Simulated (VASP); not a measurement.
# HfO2 (Fm-3m) in VASP: a series of runs

HfO2 is run at these levels: r2SCAN; tasks: single point.

All numbers are computed with VASP 6.6.1; they aren't measurements. Logs are shortened: lines on timing, memory, paths and dates and some standing lists are left out, and cuts for length are marked.

## (1) The cell of the first run

It takes space group Fm-3m (No. 225, cubic). Conventional cell: a = 5.001 Å, b = 5.001 Å, c = 5.001 Å, α = 90.00°, β = 90.00°, γ = 90.00°. Hf (site symmetry m-3m) has 8 O at 2.17 Å within 2.9 Å. Within 2.9 Å of O (site symmetry -43m) lie 4 Hf at 2.17 Å and 6 O at 2.50 Å.

## (2) Single point, r2SCAN

Contents of POSCAR:

```
HfO2
1.0
    0.0000000000      2.5003177201      2.5003177201
    2.5003177201      0.0000000000      2.5003177201
    2.5003177201      2.5003177201      0.0000000000
Hf O
1 2
Direct
    0.0000000000      0.0000000000      0.0000000000
    0.2500000000      0.2500000000      0.2500000000
    0.7500000000      0.7500000000      0.7500000000
```

Contents of INCAR.step1:

```
SYSTEM = HfO2
PREC = Accurate
ENCUT = 520
ISMEAR = -1
SIGMA = 0.01
LREAL = .False.
LASPH = .True.
NELM = 60
NBANDS = 18
GGA = PE
ALGO = Normal
EDIFF = 1E-4
LWAVE = .True.
LCHARG = .False.
```

Contents of INCAR.step2:

```
SYSTEM = HfO2
PREC = Accurate
ENCUT = 520
EDIFF = 1E-7
ISMEAR = -1
SIGMA = 0.01
LREAL = .False.
LASPH = .True.
NELM = 60
ALGO = Normal
ISIF = 2
LWAVE = .False.
LCHARG = .False.
METAGGA = R2SCAN
LMIXTAU = .True.
NBANDS = 18
ISTART = 1
```

Contents of KPOINTS:

```
regular mesh
0
Gamma
  8 8 8
  0 0 0
```

Potentials or basis: VASP PAW PBE potentials, release 64 (Hf_pv, O).

The run is started by

```bash
> cat potpaw_PBE.64/Hf_pv/POTCAR potpaw_PBE.64/O/POTCAR > POTCAR
> cp INCAR.step1 INCAR
> mpirun -np 1 vasp_std > vasp.out
> cp INCAR.step2 INCAR
> mpirun -np 1 vasp_std > vasp.out
```

OUTCAR:

```text
SYSTEM = HfO2
   PREC = Accurate
   ENCUT = 520
   EDIFF = 1E-7
   ISMEAR = -1
   LREAL = .False.
   LASPH = .True.
   NELM = 60
   ISIF = 2
   METAGGA = R2SCAN
   ISTART = 1

 ion  position               nearest neighbor table
   1  0.000  0.000  0.000-   3 2.17   3 2.17   3 2.17   2 2.17   3 2.17   2 2.17   2 2.17   2 2.17

   2  0.250  0.250  0.250-   1 2.17   1 2.17   1 2.17   1 2.17
   3  0.750  0.750  0.750-   1 2.17   1 2.17   1 2.17   1 2.17

  LATTYP: Found a face centered cubic cell.
 ALAT       =     5.0006354402

  Lattice vectors:

 A1 = (   0.0000000000,   2.5003177201,   2.5003177201)
 A2 = (   2.5003177201,   0.0000000000,   2.5003177201)
 A3 = (   2.5003177201,   2.5003177201,   0.0000000000)

Analysis of symmetry for initial positions (statically):
=====================================================================
 Subroutine PRICEL returns:
 Original cell was already a primitive cell.

 Routine SETGRP: Setting up the symmetry group for a
 face centered cubic supercell.

 Subroutine GETGRP returns: Found 48 space group operations
 (whereof 48 operations were pure point group operations)
 out of a pool of 48 trial point group operations.

The static configuration has the point symmetry O_h .

Analysis of symmetry for dynamics (positions and initial velocities):
=====================================================================
 Subroutine PRICEL returns:
 Original cell was already a primitive cell.

 Routine SETGRP: Setting up the symmetry group for a
 face centered cubic supercell.

 Subroutine GETGRP returns: Found 48 space group operations
 (whereof 48 operations were pure point group operations)
 out of a pool of 48 trial point group operations.

The dynamic configuration has the point symmetry O_h .

 Subroutine INISYM returns: Found 48 space group operations
 (whereof 48 operations are pure point group operations),
 and found     1 'primitive' translations

----------------------------------------------------------------------------------------

                                     Primitive cell

  volume of cell :      31.2619

  direct lattice vectors                    reciprocal lattice vectors
     0.000000000  2.500317720  2.500317720    -0.199974586  0.199974586  0.199974586
     2.500317720  0.000000000  2.500317720     0.199974586 -0.199974586  0.199974586
     2.500317720  2.500317720  0.000000000     0.199974586  0.199974586 -0.199974586

  length of vectors
     3.535983230  3.535983230  3.535983230     0.346366143  0.346366143  0.346366143

  position of ions in fractional coordinates (direct lattice)
     0.000000000  0.000000000  0.000000000
     0.250000000  0.250000000  0.250000000
     0.750000000  0.750000000  0.750000000

  ion indices of the primitive-cell ions
   primitive index   ion index
                 1           1
                 2           2
                 3           3

----------------------------------------------------------------------------------------

 KPOINTS: regular mesh

Automatic generation of k-mesh.
 Grid dimensions read from file:
 generate k-points for:    8    8    8

 Generating k-lattice:

  Cartesian coordinates                     Fractional coordinates (reciprocal lattice)
    -0.024996823  0.024996823  0.024996823     0.125000000  0.000000000  0.000000000
     0.024996823 -0.024996823  0.024996823     0.000000000  0.125000000  0.000000000
     0.024996823  0.024996823 -0.024996823     0.000000000  0.000000000  0.125000000

  Length of vectors
     0.043295768  0.043295768  0.043295768

  Shift w.r.t. Gamma in fractional coordinates (k-lattice)
     0.000000000  0.000000000  0.000000000

 Subroutine IBZKPT returns following result:
 ===========================================

 Found     29 irreducible k-points:

 Following reciprocal coordinates:
            Coordinates               Weight
  0.000000  0.000000  0.000000      1.000000
  0.125000  0.000000  0.000000      8.000000
  0.250000  0.000000  0.000000      8.000000
  0.375000  0.000000  0.000000      8.000000
  0.500000  0.000000  0.000000      4.000000
  0.125000  0.125000  0.000000      6.000000
[... 16 lines left out ...]
  0.500000  0.250000  0.125000     48.000000
 -0.375000  0.250000  0.125000     24.000000
 [... further k-points ...]
   k-points           NKPTS =     29   k-points in BZ     NKDIM =     29   number of bands    NBANDS=     18
   number of dos      NEDOS =    301   number of ions     NIONS =      3
   total plane-waves  NPLWV =  21952
   dimension x,y,z NGX =    28 NGY =   28 NGZ =   28
   dimension x,y,z NGXF=    56 NGYF=   56 NGZF=   56
   ions per type =               1   2
   NGX,Y,Z   is equivalent  to a cutoff of  13.16, 13.16, 13.16 a.u.
   NGXF,Y,Z  is equivalent  to a cutoff of  26.33, 26.33, 26.33 a.u.
 SYSTEM =  HfO2
   PREC   = accura    normal or accurate (medium, high low for compatibility)
   ISTART =      1    job   : 0-new  1-cont  2-samecut
   ICHARG =      0    charge: 1-file 2-atom 10-const
   ISPIN  =      1    spin polarized calculation?
   LNONCOLLINEAR =      F non collinear calculations
   LSORBIT =      F    spin-orbit coupling
   LASPH  =      T    aspherical Exc in radial PAW
   ENCUT  =  520.0 eV  38.22 Ry    6.18 a.u.   6.57  6.57  6.57*2*pi/ulx,y,z
   NELM   =     60;   NELMIN=  2; NELMDL=  0     # of ELM steps
   EDIFF  = 0.1E-06   stopping-criterion for ELM
   LREAL  =      F    real-space projection
   EDIFFG = 0.1E-05   stopping-criterion for IOM
   NSW    =      0    number of steps for IOM
   IBRION =     -1    ionic relax: 0-MD 1-quasi-New 2-CG
   NFREE  =      0    steps in history (QN), initial steepest desc. (CG)
   ISIF   =      2    stress and relaxation
   ISYM   =      2    0-nonsym 1-usesym 2-fastsym
   POTIM  = 0.5000    time-step for ionic-motion
   TEBEG  =    0.0;   TEEND  =   0.0 temperature during run
   PSTRESS=    0.0 pullay stress
   NELECT =      22.0000    total number of electrons
   NUPDOWN=      -1.0000    fix difference up-down
   EMIN   =  10.00;   EMAX   =-10.00  energy-range for DOS
   EFERMI =   0.00;   METHOD = LEGACY
   ISMEAR =    -1;   SIGMA  =   0.01  broadening in eV -4-tet -1-fermi 0-gaus
   EFERMI_NEDOS =   21; number of points for ismear=-14 and -15
   IALGO  =     38    algorithm
   IMIX   =      4    mixing-type and parameters
     AMIX     =   0.40;   BMIX     =  1.00
     AMIX_MAG =   1.60;   BMIX_MAG =  1.00
  volume/ion in A,a.u.               =      10.42        70.32
  Fermi-wavevector in a.u.,A,eV,Ry     =   1.456165  2.751752 28.850010  2.120416
  Thomas-Fermi vector in A             =   2.573115
   LORBIT       =      0    0 simple, 1 ext, 2 COOP (PROOUT), +10 PAW based schemes
   METAGGA = R2SCAN    functional components
   LHFCALC =     F    Hartree Fock is set to
   AEXX    =    0.0000 exact exchange contribution
   IVDW    =     0    specifies the selected vdW correction
   LEPSILON=     F    determine dielectric tensor
   LRPA    =     F    only Hartree local field effects (RPA)
 non-spin polarized calculation
  energy-cutoff  :      520.00
  volume of cell :       31.26
 maximum number of plane-waves:       869
 NGX is ok and might be reduce to    28
   NGX = 13   NGY = 13   NGZ = 13

 number of electron      22.0000000 magnetization

 Free energy of the ion-electron system (eV)
  ---------------------------------------------------
  ext. energy  EPLUGINS =         0.00000000
  ---------------------------------------------------
  free energy    TOTEN  =       -68.54036944 eV

  energy without entropy =      -68.54036944  energy(sigma->0) =      -68.54036944

 E-fermi :   4.6067     XC(G=0): -12.8206

 val. band max:        4.2670946883   @ k =   0.5000   0.5000   0.0000
 cond. band min:       8.6839211135   @ k =   0.5000   0.5000   0.0000
 fundamental gap:      4.4168264252
 Fermi energy:         4.6066796749

 k-point     1 :       0.0000    0.0000    0.0000
  band No.  band energies     occupation
      1     -26.1896      2.00000
      2     -26.1896      2.00000
      3     -26.1896      2.00000
      4     -15.7251      2.00000
      5     -12.5146      2.00000
      6      -1.4388      2.00000
[... 10 lines left out ...]
     17      15.8124      0.00000
     18      17.2096      0.00000

 k-point     2 :       0.1250    0.0000    0.0000
  band No.  band energies     occupation
      1     -26.2748      2.00000
      2     -26.1983      2.00000
      3     -26.1983      2.00000
      4     -15.4934      2.00000
      5     -12.6985      2.00000
      6      -1.2775      2.00000
[... 10 lines left out ...]
     17      15.5096      0.00000
     18      17.2086      0.00000

 k-point     3 :       0.2500    0.0000    0.0000
  band No.  band energies     occupation
      1     -26.4705      2.00000
      2     -26.2192      2.00000
      3     -26.2192      2.00000
      4     -14.9569      2.00000
      5     -13.0592      2.00000
      6      -0.8783      2.00000
[... 10 lines left out ...]
     17      14.9833      0.00000
     18      17.2044      0.00000

 k-point     4 :       0.3750    0.0000    0.0000
  band No.  band energies     occupation
      1     -26.6539      2.00000
      2     -26.2401      2.00000
      3     -26.2401      2.00000
      4     -14.5351      2.00000
      5     -13.2252      2.00000
      6      -0.4787      2.00000
[... 10 lines left out ...]
     17      14.7298      0.00000
     18      17.1957      0.00000

 k-point     5 :       0.5000    0.0000    0.0000
  band No.  band energies     occupation
      1     -26.7267      2.00000
      2     -26.2486      2.00000
      3     -26.2486      2.00000
      4     -14.4448      2.00000
      5     -13.1857      2.00000
      6      -0.3220      2.00000
[... 10 lines left out ...]
     17      14.6796      0.00000
     18      17.1996      0.00000

 k-point     6 :       0.1250    0.1250    0.0000
  band No.  band energies     occupation
      1     -26.2832      2.00000
      2     -26.2111      2.00000
      3     -26.2111      2.00000
      4     -15.4114      2.00000
      5     -12.7615      2.00000
      6      -1.2552      2.00000
[... 10 lines left out ...]
     17      15.4630      0.00000
     18      17.2076      0.00000

 k-point     7 :       0.2500    0.1250    0.0000
  band No.  band energies     occupation
      1     -26.4279      2.00000
      2     -26.2349      2.00000
      3     -26.2346      2.00000
      4     -14.9569      2.00000
      5     -13.0716      2.00000
      6      -0.9542      2.00000
[... 10 lines left out ...]
     17      15.1015      0.00000
     18      17.2061      0.00000

 k-point     8 :       0.3750    0.1250    0.0000
  band No.  band energies     occupation
      1     -26.5985      2.00000
      2     -26.2715      2.00000
      3     -26.2557      2.00000
      4     -14.4609      2.00000
      5     -13.3128      2.00000
      6      -0.6022      2.00000
[... 10 lines left out ...]
     17      15.3887      0.00000
     18      17.2014      0.00000
[... 229 lines left out ...]
     17      17.2006      0.00000
     18      17.4959      0.00000

 k-point    20 :      -0.3750    0.3750    0.0000
  band No.  band energies     occupation
      1     -26.6497      2.00000
      2     -26.4708      2.00000
      3     -26.3072      2.00000
      4     -13.8152      2.00000
      5     -13.4682      2.00000
      6      -1.8460      2.00000
[... 10 lines left out ...]
     17      17.2041      0.00000
     18      17.7841      0.00000

 k-point    21 :       0.5000    0.5000    0.0000
  band No.  band energies     occupation
      1     -26.7649      2.00000
      2     -26.3352      2.00000
      3     -26.3352      2.00000
      4     -13.9136      2.00000
      5     -13.3473      2.00000
      6      -2.5369      2.00000
[... 10 lines left out ...]
     17      17.2050      0.00000
     18      18.8845      0.00000

 k-point    22 :       0.3750    0.2500    0.1250
  band No.  band energies     occupation
      1     -26.5311      2.00000
      2     -26.3068      2.00000
      3     -26.2462      2.00000
      4     -14.4885      2.00000
      5     -13.3402      2.00000
      6      -0.8676      2.00000
[... 10 lines left out ...]
     17      15.2220      0.00000
     18      17.2056      0.00000

 k-point    23 :       0.5000    0.2500    0.1250
  band No.  band energies     occupation
      1     -26.6194      2.00000
      2     -26.3769      2.00000
      3     -26.2698      2.00000
      4     -14.0984      2.00000
      5     -13.4723      2.00000
      6      -0.8540      2.00000
[... 10 lines left out ...]
     17      16.0457      0.00000
     18      17.2035      0.00000

 k-point    24 :      -0.3750    0.2500    0.1250
  band No.  band energies     occupation
      1     -26.6533      2.00000
      2     -26.4056      2.00000
      3     -26.2815      2.00000
      4     -14.0384      2.00000
      5     -13.4074      2.00000
      6      -0.8529      2.00000
[... 10 lines left out ...]
     17      16.1201      0.00000
     18      17.2023      0.00000

 [... further k-points ...]

------------------------ aborting loop because EDIFF is reached ----------------------------------------

  FORCE on cell =-STRESS in cart. coord.  units (eV):
  Direction    XX          YY          ZZ          XY          YZ          ZX
  --------------------------------------------------------------------------------------
  -------------------------------------------------------------------------------------
  Total        1.1145483      1.1145483      1.1145483      0.0000000      0.0000000     -0.0000000
  in kB       57.1207483     57.1207483     57.1207483      0.0000000      0.0000000     -0.0000000
  external PRESSURE =      57.1207483 kB  Pullay stress =       0.0000000 kB

 VOLUME and BASIS-vectors are now :
 -----------------------------------------------------------------------------
  energy-cutoff  :      520.00
  volume of cell :       31.26
      direct lattice vectors                 reciprocal lattice vectors
     0.000000000  2.500317720  2.500317720    -0.199974586  0.199974586  0.199974586
     2.500317720  0.000000000  2.500317720     0.199974586 -0.199974586  0.199974586
     2.500317720  2.500317720  0.000000000     0.199974586  0.199974586 -0.199974586

 POSITION                                       TOTAL-FORCE (eV/Angst)
 -----------------------------------------------------------------------------------
      0.00000      0.00000      0.00000        -0.000000     -0.000000     -0.000000
      1.25016      1.25016      1.25016        -0.000000     -0.000000     -0.000000
      3.75048      3.75048      3.75048         0.000000      0.000000      0.000000
 -----------------------------------------------------------------------------------
    total drift:                                0.000000      0.000000      0.000000

  FREE ENERGIE OF THE ION-ELECTRON SYSTEM (eV)
  ---------------------------------------------------
  free  energy   TOTEN  =       -68.5403694380 eV

  energy  without entropy=      -68.5403694380  energy(sigma->0) =      -68.54036944
```

Run time: 80 s. Hardware: 1 thread of Intel Xeon Platinum 8375C at 2.90GHz (Ice Lake), shared host; peak memory 0.17 GiB.

Results:

| Quantity | Value |
| --- | --- |
| Free energy | -68.5404 eV |
| Pressure | 5.7 GPa |
| Band gap on the k mesh | 4.42 eV |

Levels at points of the mesh, in eV from the valence-band top:
```csv
k point,band 8,band 9,band 10,band 11,band 12,band 13,band 14,band 15
"(0.00, 0.00, 0.00)",-5.71,-0.66,-0.66,-0.66,4.51,4.51,6.81,11.55
"(0.50, 0.00, 0.00)",-3.13,-2.90,-1.94,-1.94,5.26,5.26,7.90,9.77
"(0.50, 0.50, 0.00)",-3.68,-1.63,-1.63,0.00,4.42,6.24,7.57,9.05
```

Caveat: the cell stands under pressure; the PAW data sets were made with another functional, which shifts forces and pressure a little; spin-orbit coupling is left out, which moves the levels of the heavy elements.

## (3) Single point, r2SCAN

This run uses another cell than the first one, of 10.60 Å³/atom.

Contents of POSCAR:

```
HfO2
1.0
    0.0000000000      2.5142032942      2.5142032942
    2.5142032942      0.0000000000      2.5142032942
    2.5142032942      2.5142032942      0.0000000000
Hf O
1 2
Direct
    0.0000000000      0.0000000000      0.0000000000
    0.2500000000      0.2500000000      0.2500000000
    0.7500000000      0.7500000000      0.7500000000
```

Contents of INCAR.step1:

```
  ALGO = Normal
  EDIFF = 1E-4
  ENCUT = 520
  GGA = PE
  ISMEAR = -1
  LASPH = True
  LCHARG = False
  LREAL = False
  LWAVE = True
  NBANDS = 18
  NELM = 60
  PREC = Accurate
  SIGMA = 0.01
```

Contents of INCAR.step2:

```
  ALGO = Normal
  EDIFF = 1E-6
  ENCUT = 520
  ISIF = 2
  ISMEAR = -1
  ISTART = 1
  LASPH = True
  LCHARG = True
  LELF = True
  LMIXTAU = True
  LREAL = False
  LVHAR = True
  LWAVE = False
  METAGGA = R2SCAN
  NBANDS = 18
  NELM = 60
  PREC = Accurate
  SIGMA = 0.01
```

Contents of KPOINTS:

```
k-points
0
Gamma
  8 8 8
```

Potentials or basis: VASP PAW PBE potentials, release 64 (Hf_pv, O).

The run is started by

```bash
> cat potpaw_PBE.64/Hf_pv/POTCAR potpaw_PBE.64/O/POTCAR > POTCAR
> cp INCAR.step1 INCAR
> mpirun -np 1 vasp_std > vasp.out
> cp INCAR.step2 INCAR
> mpirun -np 1 vasp_std > vasp.out
```

Run time: 56 s. Hardware: 1 thread of Intel Xeon Platinum 8375C at 2.90GHz (Ice Lake), shared host; peak memory 0.17 GiB.

Results (log left out):

```yaml
Free_energy: -68.5520 eV
Pressure: 0.9 GPa
Band_gap_on_the_k_mesh: 4.37 eV
```

Levels at points of the mesh, in eV from the valence-band top:
| k point | band 9 | band 10 | band 11 | band 12 | band 13 | band 14 |
| --- | --- | --- | --- | --- | --- | --- |
| (0.00, 0.00, 0.00) | -0.65 | -0.65 | -0.65 | 4.47 | 4.47 | 6.67 |
| (0.50, 0.00, 0.00) | -2.86 | -1.92 | -1.92 | 5.20 | 5.20 | 7.73 |
| (0.50, 0.50, 0.00) | -1.60 | -1.60 | 0.00 | 4.37 | 6.15 | 7.41 |

Caveat: the PAW data sets were made with another functional, which shifts forces and pressure a little; spin-orbit coupling is left out, which moves the levels of the heavy elements. r2SCAN opens gaps a little over a GGA but as a rule still falls short of measured ones.
